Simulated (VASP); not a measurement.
# Y (P6_3/mmc) in VASP: notebook, part 2 of 2

VASP 6.6.1. The steps go on from the part before.

## (3) Relaxation of cell and atoms, PBEsol

This run uses another cell than the first one, of 33.01 Å³/atom.

The input, INCAR:

```
PREC = Accurate
ENCUT = 600
EDIFF = 1E-6
ISMEAR = -1
SIGMA = 0.05
LREAL = False
LASPH = True
NELM = 80
ALGO = Normal
ISIF = 3
LWAVE = False
LCHARG = False
GGA = PS
IBRION = 2
NSW = 80
EDIFFG = -0.01
```

The input, KPOINTS:

```
Automatic mesh
0
Gamma
  8 8 5
```

The input, POSCAR:

```
Y
1.0
    3.6474000000      0.0000000000      0.0000000000
   -1.8237000000      3.1587410600      0.0000000000
    0.0000000000      0.0000000000      5.7306000000
Y
2
Direct
    0.3333333333      0.6666666667      0.2500000000
    0.6666666667      0.3333333333      0.7500000000
```

Potentials or basis: VASP PAW PBE potentials, release 64 (Y_sv).

Command:

```bash
> cat potpaw_PBE.64/Y_sv/POTCAR > POTCAR
> mpirun -np 1 vasp_std > vasp.out
```

OUTCAR:

```text
PREC = Accurate
   ENCUT = 600
   EDIFF = 1E-6
   ISMEAR = -1
   LREAL = False
   LASPH = True
   NELM = 80
   ISIF = 3
   GGA = PS
   IBRION = 2
   NSW = 80
   EDIFFG = -0.01

 ion  position               nearest neighbor table
   1  0.333  0.667  0.250-   2 3.56   2 3.56   2 3.56   2 3.56   2 3.56   2 3.56
   2  0.667  0.333  0.750-   1 3.56   1 3.56   1 3.56   1 3.56   1 3.56   1 3.56

  LATTYP: Found a hexagonal cell.
 ALAT       =     3.6474000000
 C/A-ratio  =     1.5711465702

  Lattice vectors:

 A1 = (   3.6474000000,   0.0000000000,   0.0000000000)
 A2 = (  -1.8237000000,   3.1587410600,   0.0000000000)
 A3 = (   0.0000000000,   0.0000000000,   5.7306000000)

Analysis of symmetry for initial positions (statically):
=====================================================================
 Subroutine PRICEL returns:
 Original cell was already a primitive cell.

 Routine SETGRP: Setting up the symmetry group for a
 hexagonal supercell.

 Subroutine GETGRP returns: Found 24 space group operations
 (whereof 12 operations were pure point group operations)
 out of a pool of 24 trial point group operations.

The static configuration has the point symmetry D_3d.
 The point group associated with its full space group is D_6h.

Analysis of symmetry for dynamics (positions and initial velocities):
=====================================================================
 Subroutine PRICEL returns:
 Original cell was already a primitive cell.

 Routine SETGRP: Setting up the symmetry group for a
 hexagonal supercell.

 Subroutine GETGRP returns: Found 24 space group operations
 (whereof 12 operations were pure point group operations)
 out of a pool of 24 trial point group operations.

The dynamic configuration has the point symmetry D_3d.
 The point group associated with its full space group is D_6h.

 Subroutine INISYM returns: Found 24 space group operations
 (whereof 12 operations are pure point group operations),
 and found     1 'primitive' translations
[... 135 lines left out ...]

 number of electron      22.0000002 magnetization

 Free energy of the ion-electron system (eV)
  ---------------------------------------------------
  ext. energy  EPLUGINS =         0.00000000
  ---------------------------------------------------
  free energy    TOTEN  =       -13.62077891 eV

  energy without entropy =      -13.58042992  energy(sigma->0) =      -13.60060442

------------------------ aborting loop because EDIFF is reached ----------------------------------------

  FORCE on cell =-STRESS in cart. coord.  units (eV):
  Direction    XX          YY          ZZ          XY          YZ          ZX
  --------------------------------------------------------------------------------------
  -------------------------------------------------------------------------------------
  Total       -0.8165774     -0.8165774     -1.0065856      0.0000000      0.0000000      0.0000000
  in kB      -19.8157469    -19.8157469    -24.4266420      0.0000000      0.0000000      0.0000000
  external PRESSURE =     -21.3527119 kB  Pullay stress =       0.0000000 kB
[... 131 lines left out ...]
--------------------------------------- Ionic step        5  -------------------------------------------

 number of electron      21.9999999 magnetization

 Free energy of the ion-electron system (eV)
  ---------------------------------------------------
  ext. energy  EPLUGINS =         0.00000000
  ---------------------------------------------------
  free energy    TOTEN  =       -13.64559448 eV

  energy without entropy =      -13.60567447  energy(sigma->0) =      -13.62563447

 E-fermi :   3.1089     XC(G=0):  -9.7289

 val. band max:        3.1027528642   @ k =   0.3750   0.2500   0.4000
 cond. band min:       3.1650984659   @ k =   0.2500   0.0000   0.4000
 fundamental gap:      0.0623456018
 Fermi energy:         3.1089041352

 k-point     1 :       0.0000    0.0000    0.0000
  band No.  band energies     occupation
      1     -39.3477      2.00000
      2     -39.2545      2.00000
      3     -19.7148      2.00000
      4     -19.1479      2.00000
      5     -19.1479      2.00000
      6     -19.0407      2.00000
      7     -19.0407      2.00000
      8     -18.9994      2.00000
      9      -1.6531      2.00000
     10       1.1839      2.00000
     11       4.2110      0.00000
     12       4.9035      0.00000
     13       4.9035      0.00000
     14       5.2567      0.00000
[... 401 lines left out ...]
      2     -39.2571      2.00000
      3     -19.6139      2.00000
      4     -19.5613      2.00000
      5     -19.2297      2.00000
      6     -19.2088      2.00000
      7     -19.1557      2.00000
      8     -19.1435      2.00000
      9       1.0876      2.00000
     10       1.5622      2.00000
     11       2.9986      1.80157
     12       3.3519      0.01539
     13       4.3887      0.00000
     14       4.6025      0.00000
     15       5.5298      0.00000

 [... further k-points ...]

------------------------ aborting loop because EDIFF is reached ----------------------------------------

  FORCE on cell =-STRESS in cart. coord.  units (eV):
  Direction    XX          YY          ZZ          XY          YZ          ZX
  --------------------------------------------------------------------------------------
  -------------------------------------------------------------------------------------
  Total        0.0104342      0.0104342     -0.0195842      0.0000000      0.0000000      0.0000000
  in kB        0.2674473      0.2674473     -0.5019790      0.0000000      0.0000000      0.0000000
  external PRESSURE =       0.0109719 kB  Pullay stress =       0.0000000 kB
[... 17 lines left out ...]
  FREE ENERGIE OF THE ION-ELECTRON SYSTEM (eV)
  ---------------------------------------------------
  free  energy   TOTEN  =       -13.6455944776 eV

  energy  without entropy=      -13.6056744692  energy(sigma->0) =      -13.62563447

 reached required accuracy - stopping structural energy minimisation
```

OSZICAR:

```text
N       E                     dE             d eps       ncg     rms          rms(c)
DAV:   1     0.959709976719E+02    0.95971E+02   -0.12430E+04   900   0.154E+03
DAV:   2    -0.636661886608E+01   -0.10234E+03   -0.10133E+03  1124   0.306E+02
DAV:   3    -0.139176014476E+02   -0.75510E+01   -0.74883E+01  1698   0.504E+01
[... 48 lines left out ...]
DAV:   2    -0.136456831242E+02    0.54286E-03   -0.13797E-03  1140   0.269E-01    0.765E-02
DAV:   3    -0.136455614190E+02    0.12171E-03   -0.10740E-03  1504   0.184E-01    0.487E-02
DAV:   4    -0.136455731990E+02   -0.11780E-04   -0.46674E-05  1026   0.433E-02    0.334E-02
DAV:   5    -0.136455941028E+02   -0.20904E-04   -0.35262E-05  1376   0.299E-02    0.133E-02
DAV:   6    -0.136455944776E+02   -0.37487E-06   -0.32252E-06   683   0.152E-02
   5 F= -.13645594E+02 E0= -.13625634E+02  d E =-.319559E-04
```

Run time: 4 min. Hardware: 1 thread of Intel Xeon Platinum 8375C at 2.90GHz (Ice Lake), shared host; peak memory 0.23 GiB.

What came out:

- Free energy: -13.6456 eV
- Relaxed volume: 31.25 Å³/atom
- Relaxed cell: a = 3.588 Å, b = 3.588 Å, c = 5.608 Å, α = 90.00°, β = 90.00°, γ = 120.00°
- Space group after relaxing (to 0.1 Å): P6_3/mmc (No. 194)
- Energy gained by relaxing: 12.4 meV/atom
- Ionic steps: 5
- Pressure after relaxing: 0.0 GPa
- Band gap on the k mesh: zero (bands 11 and 12 overlap by 1.50 eV)

Stress tensor (GPa, compression positive):
```
 0.03  0.00  0.00
 0.00  0.03  0.00
 0.00  0.00 -0.05
```

The path:
```csv
step,energy change (eV),largest force (eV/Å),pressure (GPa),volume (Å³)
1,0.0000,0.0000,-2.14,66.02
2,-0.0241,0.0000,0.39,61.91
3,-0.0248,0.0000,0.00,62.47
4,-0.0248,0.0000,0.07,62.40
5,-0.0248,0.0000,0.00,62.51
```

Final structure:
```cif
data_structure
_symmetry_space_group_name_H-M 'P 1'
_symmetry_Int_Tables_number 1
_cell_length_a 3.5875
_cell_length_b 3.5875
_cell_length_c 5.6080
_cell_angle_alpha 90.000
_cell_angle_beta 90.000
_cell_angle_gamma 120.000
_cell_volume 62.51
loop_
_atom_site_label
_atom_site_type_symbol
_atom_site_fract_x
_atom_site_fract_y
_atom_site_fract_z
_atom_site_occupancy
Y1 Y 0.33333 0.66667 0.25000 1
Y2 Y 0.66667 0.33333 0.75000 1
```

Caveat: the PAW data sets were made with another functional, which shifts forces and pressure a little.

The gap in the log of VASP goes by the Fermi energy; the results here count the filled bands.